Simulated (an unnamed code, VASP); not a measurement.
OsC3 in VASP and in the unnamed code

INCAR

```
SYSTEM = OsC3
PREC     = Accurate       ! precision mode
ENCUT    = 600            ! plane-wave cutoff, eV
EDIFF    = 1E-6           ! SCF threshold, eV
ISMEAR   = 0              ! smearing method
SIGMA    = 0.1            ! smearing width, eV
LREAL    = .FALSE.        ! projectors in reciprocal space
LASPH    = .TRUE.         ! aspherical terms in the spheres
NELM     = 80             ! most SCF steps
ALGO     = Normal         ! electronic algorithm
ISIF     = 3              ! what is computed and relaxed
LWAVE    = .FALSE.        ! write WAVECAR
LCHARG   = .FALSE.        ! write CHGCAR
GGA      = PE             ! functional
IBRION   = 2              ! ionic algorithm
NSW      = 100            ! ionic steps
EDIFFG   = -0.01          ! ionic threshold
```

KPOINTS

```
regular mesh
0
G
  18 18 16
  0 0 0
```

File POSCAR:

```
OsC3
1.0
    3.5218496963      0.0000000000      0.0000000000
   -1.7609248481      3.0500113053      0.0000000000
    0.0000000000      0.0000000000      2.9931226364
Os C
1 3
Direct
    0.0000000000      0.0000000000      0.0000000000
    0.5000000000      0.0000000000      0.5000000000
    0.0000000000      0.5000000000      0.5000000000
    0.5000000000      0.5000000000      0.5000000000
```

Input for the unnamed code:

```yaml
crystal:
  lattice:
    - [3.5218496963, 0.0, 0.0]
    - [-1.7609248481, 3.0500113053, 0.0]
    - [0.0, 0.0, 2.9931226364]
  atoms:
    - { symbol: Os, position: [0.0, 0.0, 0.0] }
    - { symbol: C, position: [0.5, 0.0, 0.5] }
    - { symbol: C, position: [0.0, 0.5, 0.5] }
    - { symbol: C, position: [0.5, 0.5, 0.5] }
basis:
  ecutwfc: 420
kpoints:
  mp_grid: { grid: [18, 18, 16] }
hamiltonian:
  xc: pbe
scf:
  occupations: { method: gaussian, width: 0.1 }
output:
  forces: true
  stress: true
  eigenvalues: true
relax:
  adjacent_minimum: "off"
  f_tol: 0.01
  max_steps: 80
  cell: { stress_tol: 0.05 }
```

Alike in both runs: task relaxation of cell and atoms; functional PBE; k mesh 18 × 18 × 16; occupations gaussian, width 0.1 eV; no spin polarisation.

|  | VASP | unnamed code |
| --- | --- | --- |
| version | VASP 6.6.1 | unnamed code |
| potentials or method | VASP PAW PBE potentials, release 64 (Os, C) | scalar-relativistic, plane waves, PAW |
| plane-wave cutoff (eV) | 600 | 420 |
| valence electrons in the cell | 20 | 28 |

|  | VASP | unnamed code | unnamed code less VASP |
| --- | --- | --- | --- |
| gap on the k mesh at the Fermi level, each at its own relaxed structure (eV) | none | none | - |
| relaxed volume (Å³/atom) | 8.09 | 8.04 | -0.046 |
| relaxed length of the cell vector where the two differ most in proportion (Å) | 3.012 | 2.994 | -0.0187 |

A gap of «none» marks a metal or a gap that the smearing closes. VASP's potentials hold 20 valence electrons a cell and the unnamed code's 28, so a difference there can come from the potentials and not from the codes.

Neither program's run includes spin-orbit coupling.

Cost of the runs:

|  | VASP | unnamed code |
| --- | --- | --- |
| wall time | not given | 16 s |
| run on | 1 core | 1 thread |
| processor | Intel Xeon Platinum 8375C (Ice Lake) | Intel Xeon 6975P-C (Granite Rapids) |
| launch command | `mpirun -np 1 vasp_std > vasp.out` | `dft run input.yaml --threads 1 --pin off --max-ram 2560MiB --backend cpu --events-out ev --progress --plain --runs-dir out` |

Each run was timed once on a host shared with other jobs, which can slow it. The unnamed code's time covers its whole relaxation, of 3 steps. The unnamed code was a development build.
